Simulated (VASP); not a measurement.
Wanted: the native input for a VASP 6.6.1 run.

| Quantity | Value |
| --- | --- |
| Task | single point |
| Functional | r2SCAN |
| Potentials or basis | VASP PAW PBE potentials, release 64 (Ba_sv, F_h) |
| Cutoff | 1490 eV |
| k mesh | 6 × 6 × 6 |
| Occupations | gaussian, width 0.02 eV |
| Spin | no spin polarisation |
| Dipole correction | no |
| Further INCAR settings | ALGO = Normal; EDIFF = 1e-06; NBANDS = 19 |

The system is BaF2.

```xyz
3
Lattice="0.0000 3.0341 3.0341 3.0341 0.0000 3.0341 3.0341 3.0341 0.0000" Properties=species:S:1:pos:R:3 pbc="T T T"
Ba    0.0000    0.0000    0.0000
F     1.5171    1.5171    1.5171
F     4.5512    4.5512    4.5512
```

The input as run:

POSCAR

```
BaF2
1.0
    0.0000000000      3.0341318121      3.0341318121
    3.0341318121      0.0000000000      3.0341318121
    3.0341318121      3.0341318121      0.0000000000
Ba F
1 2
Direct
    0.0000000000      0.0000000000      0.0000000000
    0.2500000000      0.2500000000      0.2500000000
    0.7500000000      0.7500000000      0.7500000000
```

INCAR.step1

```
ALGO = Normal ; EDIFF = 1E-5
ENCUT = 1490 ; GGA = PE
GGA_COMPAT = False ; ISMEAR = 0
LASPH = True ; LCHARG = False
LREAL = False ; LWAVE = True
NBANDS = 19 ; NELM = 120
PREC = Accurate ; SIGMA = 0.02
```

INCAR.step2

```
ALGO = Normal ; EDIFF = 1E-6
ENCUT = 1490 ; GGA_COMPAT = False
ISIF = 2 ; ISMEAR = 0
ISTART = 1 ; LASPH = True
LCHARG = False ; LMIXTAU = True
LREAL = False ; LWAVE = False
METAGGA = R2SCAN ; NBANDS = 19
NELM = 120 ; PREC = Accurate
SIGMA = 0.02
```

KPOINTS

```
k-points
0
Gamma
  6 6 6
```

Potentials or basis: VASP PAW PBE potentials, release 64 (Ba_sv, F_h).

Run with:

```console
$ cat potpaw_PBE.64/Ba_sv/POTCAR potpaw_PBE.64/F_h/POTCAR > POTCAR
$ cp INCAR.step1 INCAR
$ mpirun -np 1 vasp_std > vasp.out
$ cp INCAR.step2 INCAR
$ mpirun -np 1 vasp_std > vasp.out
```

Results of the run:

- Pressure: 5.7 GPa
- Band gap on the k mesh: 7.63 eV (least direct gap 7.73 eV)

Caveat: the cell stands under pressure; the PAW data sets were made with another functional, which shifts forces and pressure a little; spin-orbit coupling is left out, which moves the levels of the heavy elements.

It took 4.8 min on 1 thread of AMD EPYC 7R13 Processor (Zen 3) (shared host), peak memory 0.46 GiB.
